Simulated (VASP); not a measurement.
# WS2 in VASP: single point with PBEsol

Aim: the single point of WS2 with PBEsol.

Program: VASP 6.6.1. These are calculated values, not measurements. Logs are shortened: lines on timing, memory, paths and dates and some standing lists are left out, and cuts for length are marked.

## (1) The cell of the first run

The cell holds a sheet with vacuum, 3 atoms: a = 3.146 Å, b = 3.146 Å, c = 30.080 Å, α = 90.00°, β = 90.00°, γ = 120.00°.

## (2) Single point, PBEsol

INCAR

```
  PREC = Accurate
  ENCUT = 400
  EDIFF = 1E-6
  ISMEAR = 0
  SIGMA = 0.03
  LREAL = False
  LASPH = True
  NELM = 120
  ALGO = Normal
  ISIF = 2
  LWAVE = False
  LCHARG = True
  LDIPOL = True
  IDIPOL = 3
  DIPOL = 0.5 0.5 0.285
  GGA = PS
  LELF = True
  LVHAR = True
  LVACPOTAV = True
  NBANDS = 20
  GGA_COMPAT = False
  NELMDL = -8
```

KPOINTS

```
Automatic mesh
0
Gamma
  12 12 1
```

POSCAR

```
WS2
1.0
    3.1458460925      0.0000000000      0.0000000000
   -1.5729230462      2.7243826325      0.0000000000
    0.0000000000      0.0000000000     30.0800000023
S W
2 1
Direct
    0.6666666667      0.3333333333      0.2328140718
    0.6666666667      0.3333333333      0.3369997580
    0.3333333333      0.6666666667      0.2849069149
```

Potentials or basis: VASP PAW PBE potentials, release 64 (S, W_sv).

Launch:

```console
cat potpaw_PBE.64/S/POTCAR potpaw_PBE.64/W_sv/POTCAR > POTCAR
mpirun -np 1 vasp_std > vasp.out
```

OUTCAR:

```text
PREC = Accurate
   ENCUT = 400
   EDIFF = 1E-6
   ISMEAR = 0
   LREAL = False
   LASPH = True
   NELM = 120
   ISIF = 2
   GGA = PS
   NELMDL = -8

 ion  position               nearest neighbor table
   1  0.667  0.333  0.233-   3 2.40   3 2.40   3 2.40
   2  0.667  0.333  0.337-   3 2.40   3 2.40   3 2.40
   3  0.333  0.667  0.285-   1 2.40   2 2.40   1 2.40   2 2.40   1 2.40   2 2.40

  LATTYP: Found a hexagonal cell.
 ALAT       =     3.1458460925
 C/A-ratio  =     9.5618155237

  Lattice vectors:

 A1 = (   3.1458460925,   0.0000000000,   0.0000000000)
 A2 = (  -1.5729230462,   2.7243826325,   0.0000000000)
 A3 = (   0.0000000000,   0.0000000000,  30.0800000023)

Analysis of symmetry for initial positions (statically):
=====================================================================
 Subroutine PRICEL returns:
 Original cell was already a primitive cell.

 Routine SETGRP: Setting up the symmetry group for a
 hexagonal supercell.

 Subroutine GETGRP returns: Found 12 space group operations
 (whereof  6 operations were pure point group operations)
 out of a pool of 24 trial point group operations.

The static configuration has the point symmetry C_3v.
 The point group associated with its full space group is D_3h.

Analysis of symmetry for dynamics (positions and initial velocities):
=====================================================================
 Subroutine PRICEL returns:
 Original cell was already a primitive cell.

 Routine SETGRP: Setting up the symmetry group for a
 hexagonal supercell.

 Subroutine GETGRP returns: Found 12 space group operations
 (whereof  6 operations were pure point group operations)
 out of a pool of 24 trial point group operations.

The dynamic configuration has the point symmetry C_3v.
 The point group associated with its full space group is D_3h.

 Subroutine INISYM returns: Found 12 space group operations
 (whereof  6 operations are pure point group operations),
 and found     1 'primitive' translations

----------------------------------------------------------------------------------------

                                     Primitive cell

  volume of cell :     257.8003

  direct lattice vectors                    reciprocal lattice vectors
     3.145846092  0.000000000  0.000000000     0.317879505  0.183527818  0.000000000
    -1.572923046  2.724382632  0.000000000     0.000000000  0.367055636  0.000000000
     0.000000000  0.000000000 30.080000002     0.000000000  0.000000000  0.033244681

  length of vectors
     3.145846092  3.145846092 30.080000002     0.367055636  0.367055636  0.033244681

  position of ions in fractional coordinates (direct lattice)
     0.666666667  0.333333333  0.232814072
     0.666666667  0.333333333  0.336999758
     0.333333333  0.666666667  0.284906915

  ion indices of the primitive-cell ions
   primitive index   ion index
                 1           1
                 2           2
                 3           3

----------------------------------------------------------------------------------------

 KPOINTS: Automatic mesh

Automatic generation of k-mesh.
 Grid dimensions read from file:
 generate k-points for:   12   12    1

 Generating k-lattice:

  Cartesian coordinates                     Fractional coordinates (reciprocal lattice)
     0.026489959  0.015293985  0.000000000     0.083333333  0.000000000  0.000000000
     0.000000000  0.030587970  0.000000000     0.000000000  0.083333333  0.000000000
     0.000000000  0.000000000  0.033244681     0.000000000  0.000000000  1.000000000

  Length of vectors
     0.030587970  0.030587970  0.033244681

  Shift w.r.t. Gamma in fractional coordinates (k-lattice)
     0.000000000  0.000000000  0.000000000

 Subroutine IBZKPT returns following result:
 ===========================================

 Found     19 irreducible k-points:

 Following reciprocal coordinates:
            Coordinates               Weight
  0.000000  0.000000  0.000000      1.000000
  0.083333  0.000000  0.000000      6.000000
  0.166667  0.000000  0.000000      6.000000
  0.250000 -0.000000  0.000000      6.000000
  0.333333  0.000000  0.000000      6.000000
  0.416667 -0.000000  0.000000      6.000000
[... 11 lines left out ...]
  0.333333  0.250000  0.000000     12.000000
  0.333333  0.333333  0.000000      2.000000
   k-points           NKPTS =     19   k-points in BZ     NKDIM =     19   number of bands    NBANDS=     20
   number of dos      NEDOS =    301   number of ions     NIONS =      3
   total plane-waves  NPLWV = 112896
   dimension x,y,z NGX =    24 NGY =   24 NGZ =  196
   dimension x,y,z NGXF=    48 NGYF=   48 NGZF=  392
   ions per type =               2   1
   NGX,Y,Z   is equivalent  to a cutoff of  12.68, 12.68, 10.83 a.u.
   NGXF,Y,Z  is equivalent  to a cutoff of  25.37, 25.37, 21.67 a.u.
 SYSTEM =  unknown system
   PREC   = accura    normal or accurate (medium, high low for compatibility)
   ISTART =      0    job   : 0-new  1-cont  2-samecut
   ICHARG =      2    charge: 1-file 2-atom 10-const
   ISPIN  =      1    spin polarized calculation?
   LNONCOLLINEAR =      F non collinear calculations
   LSORBIT =      F    spin-orbit coupling
   LASPH  =      T    aspherical Exc in radial PAW
   ENCUT  =  400.0 eV  29.40 Ry    5.42 a.u.   5.13  5.13 49.05*2*pi/ulx,y,z
   NELM   =    120;   NELMIN=  2; NELMDL= -8     # of ELM steps
   EDIFF  = 0.1E-05   stopping-criterion for ELM
   LREAL  =      F    real-space projection
   EDIFFG = 0.1E-04   stopping-criterion for IOM
   NSW    =      0    number of steps for IOM
   IBRION =     -1    ionic relax: 0-MD 1-quasi-New 2-CG
   NFREE  =      0    steps in history (QN), initial steepest desc. (CG)
   ISIF   =      2    stress and relaxation
   ISYM   =      2    0-nonsym 1-usesym 2-fastsym
   POTIM  = 0.5000    time-step for ionic-motion
   TEBEG  =    0.0;   TEEND  =   0.0 temperature during run
   PSTRESS=    0.0 pullay stress
   NELECT =      26.0000    total number of electrons
   NUPDOWN=      -1.0000    fix difference up-down
   EMIN   =  10.00;   EMAX   =-10.00  energy-range for DOS
   EFERMI =   0.00;   METHOD = LEGACY
   ISMEAR =     0;   SIGMA  =   0.03  broadening in eV -4-tet -1-fermi 0-gaus
   EFERMI_NEDOS =   21; number of points for ismear=-14 and -15
   IALGO  =     38    algorithm
   IMIX   =      4    mixing-type and parameters
     AMIX     =   0.40;   BMIX     =  1.00
     AMIX_MAG =   1.60;   BMIX_MAG =  1.00
  volume/ion in A,a.u.               =      85.93       579.91
  Fermi-wavevector in a.u.,A,eV,Ry     =   0.762029  1.440026  7.900742  0.580688
  Thomas-Fermi vector in A             =   1.861400
   LORBIT       =      0    0 simple, 1 ext, 2 COOP (PROOUT), +10 PAW based schemes
   GGA     = PS    functional components
   LHFCALC =     F    Hartree Fock is set to
   AEXX    =    0.0000 exact exchange contribution
   IVDW    =     0    specifies the selected vdW correction
   LEPSILON=     F    determine dielectric tensor
   LRPA    =     F    only Hartree local field effects (RPA)
 non-spin polarized calculation
 Gauss-broadening in eV      SIGMA  =   0.03
  energy-cutoff  :      400.00
  volume of cell :      257.80
 maximum number of plane-waves:      4705
 NGX is ok and might be reduce to    24

 dipolmoment           0.000000      0.000000     -0.000026 electrons x Angstroem

 number of electron      25.9999996 magnetization

 dipolmoment           0.000000      0.000000      0.000005 electrons x Angstroem

 Free energy of the ion-electron system (eV)
  ---------------------------------------------------
  ext. energy  EPLUGINS =         0.00000000
  ---------------------------------------------------
  free energy    TOTEN  =       -25.24741430 eV

  energy without entropy =      -25.24741430  energy(sigma->0) =      -25.24741430

 E-fermi :  -2.9581     XC(G=0):  -2.6183

 val. band max:       -3.1359426815   @ k =   0.3333   0.3333   0.0000
 cond. band min:      -1.1952146719   @ k =   0.3333   0.3333   0.0000
 fundamental gap:      1.9407280096
 Fermi energy:        -2.9580534741

 k-point     1 :       0.0000    0.0000    0.0000
  band No.  band energies     occupation
      1     -77.0422      2.00000
      2     -41.3196      2.00000
      3     -41.1250      2.00000
      4     -41.1250      2.00000
      5     -18.0272      2.00000
      6     -16.3341      2.00000
[... 12 lines left out ...]
     19       2.2722      0.00000
     20       2.5150      0.00000

 k-point     2 :       0.0833    0.0000    0.0000
  band No.  band energies     occupation
      1     -77.0408      2.00000
      2     -41.3149      2.00000
      3     -41.1512      2.00000
      4     -41.1311      2.00000
      5     -17.9060      2.00000
      6     -16.2894      2.00000
[... 12 lines left out ...]
     19       2.4135      0.00000
     20       2.7456      0.00000

 k-point     3 :       0.1667    0.0000    0.0000
  band No.  band energies     occupation
      1     -77.0371      2.00000
      2     -41.3020      2.00000
      3     -41.2221      2.00000
      4     -41.1476      2.00000
      5     -17.5606      2.00000
      6     -16.1625      2.00000
[... 12 lines left out ...]
     19       2.8247      0.00000
     20       3.1934      0.00000

 k-point     4 :       0.2500   -0.0000    0.0000
  band No.  band energies     occupation
      1     -77.0322      2.00000
      2     -41.3176      2.00000
      3     -41.2842      2.00000
      4     -41.1700      2.00000
      5     -17.0459      2.00000
      6     -15.9755      2.00000
[... 314 lines left out ...]
 k-point    18 :       0.3333    0.2500    0.0000
  band No.  band energies     occupation
      1     -77.0203      2.00000
      2     -41.4388      2.00000
      3     -41.3250      2.00000
      4     -41.2421      2.00000
      5     -15.5123      2.00000
      6     -15.3995      2.00000
[... 12 lines left out ...]
     19       4.6949      0.00000
     20       6.0509      0.00000

 k-point    19 :       0.3333    0.3333    0.0000
  band No.  band energies     occupation
      1     -77.0196      2.00000
      2     -41.4086      2.00000
      3     -41.3711      2.00000
      4     -41.2397      2.00000
      5     -15.4109      2.00000
      6     -15.3531      2.00000
[... 12 lines left out ...]
     19       4.0589      0.00000
     20       6.2374      0.00000

------------------------ aborting loop because EDIFF is reached ----------------------------------------

  FORCE on cell =-STRESS in cart. coord.  units (eV):
  Direction    XX          YY          ZZ          XY          YZ          ZX
  --------------------------------------------------------------------------------------
  -------------------------------------------------------------------------------------
  Total        0.0320294      0.0320294      0.0339350      0.0000000     -0.0000000      0.0000000
  in kB        0.1990565      0.1990565      0.2108991      0.0000000     -0.0000000      0.0000000
  external PRESSURE =       0.2030040 kB  Pullay stress =       0.0000000 kB

 VOLUME and BASIS-vectors are now :
 -----------------------------------------------------------------------------
  energy-cutoff  :      400.00
  volume of cell :      257.80
      direct lattice vectors                 reciprocal lattice vectors
     3.145846092  0.000000000  0.000000000     0.317879505  0.183527818  0.000000000
    -1.572923046  2.724382632  0.000000000     0.000000000  0.367055636  0.000000000
     0.000000000  0.000000000 30.080000002     0.000000000  0.000000000  0.033244681

 POSITION                                       TOTAL-FORCE (eV/Angst)
 -----------------------------------------------------------------------------------
      1.57292      0.90813      7.00305         0.000000     -0.000000     -0.019086
      1.57292      0.90813     10.13695         0.000000     -0.000000      0.019086
     -0.00000      1.81626      8.57000        -0.000000      0.000000     -0.000000
 -----------------------------------------------------------------------------------
    total drift:                               -0.000000      0.000000      0.000192

  FREE ENERGIE OF THE ION-ELECTRON SYSTEM (eV)
  ---------------------------------------------------
  free  energy   TOTEN  =       -25.2474142996 eV

  energy  without entropy=      -25.2474142996  energy(sigma->0) =      -25.24741430

 vacuum level on the upper side and lower side of the slab         2.570         2.570
```

Wall time 3.8 min (1 thread of Intel Xeon (Emerald Rapids), shared host); peak memory 0.33 GiB.

Results:

```
Free energy            : -25.2474 eV
Largest force          : 0.019 eV/Å
Band gap on the k mesh : 1.94 eV
```

Forces in eV/Å, atoms in the order of the input:
```
S    0.000  0.000 -0.019
S    0.000  0.000  0.019
W    0.000  0.000  0.000
```

Caveat: the PAW data sets were made with another functional, which shifts forces and pressure a little; spin-orbit coupling is left out, which moves the levels of the heavy elements.
